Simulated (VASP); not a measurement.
A run of VASP 6.6.1 is set up as follows.

File INCAR:

```
SYSTEM = LaO4
PREC     = Accurate       ! precision mode
ENCUT    = 520            ! plane-wave cutoff, eV
EDIFF    = 1E-6           ! SCF threshold, eV
ISMEAR   = 0              ! smearing method
SIGMA    = 0.1            ! smearing width, eV
LREAL    = .FALSE.        ! projectors in reciprocal space
LASPH    = .TRUE.         ! aspherical terms in the spheres
NELM     = 60             ! most SCF steps
ALGO     = Normal         ! electronic algorithm
ISIF     = 2              ! what is computed and relaxed
LWAVE    = .FALSE.        ! write WAVECAR
LCHARG   = .FALSE.        ! write CHGCAR
GGA      = PE             ! functional
NBANDS   = 26             ! bands
```

Contents of KPOINTS:

```
regular mesh
0
G
  6 6 6
  0 0 0
```

File POSCAR:

```
LaO4
1.0
   -2.1955871839      2.1955871839      3.1014566935
    2.1955871839     -2.1955871839      3.1014566935
    2.1955871839      2.1955871839     -3.1014566935
La O
1 4
Direct
    0.0000000000      0.0000000000      0.0000000000
    0.7500000000      0.2500000000      0.5000000000
    0.2500000000      0.7500000000      0.5000000000
    0.4016675442      0.4016675442      0.0000000000
    0.5983324558      0.5983324558      0.0000000000
```

Potentials or basis: VASP PAW PBE potentials, release 64 (La, O).

The run is started by

```sh
$ cat potpaw_PBE.64/La/POTCAR potpaw_PBE.64/O/POTCAR > POTCAR
$ mpirun -np 1 vasp_std > vasp.out
```

(1) Predict the pressure.

(2) Predict the largest force.

(3) Predict the band gap on the k mesh.

Answers

(1) 1.2 GPa.

(2) 1.155 eV/Å.

(3) zero (an odd number of electrons rules out a gap without spin polarisation).

Caveat: the standard files for N, O and F lose accuracy on very short bonds; spin-orbit coupling is left out, which moves the levels of the heavy elements; an odd number of electrons without spin polarisation forces a metal; a magnetic or distorted state may lie lower.

The PBE single point behind this (5 atoms in its input) needed 1.9 min on one MPI rank of Intel Xeon 8259CL. The host was shared with other jobs.
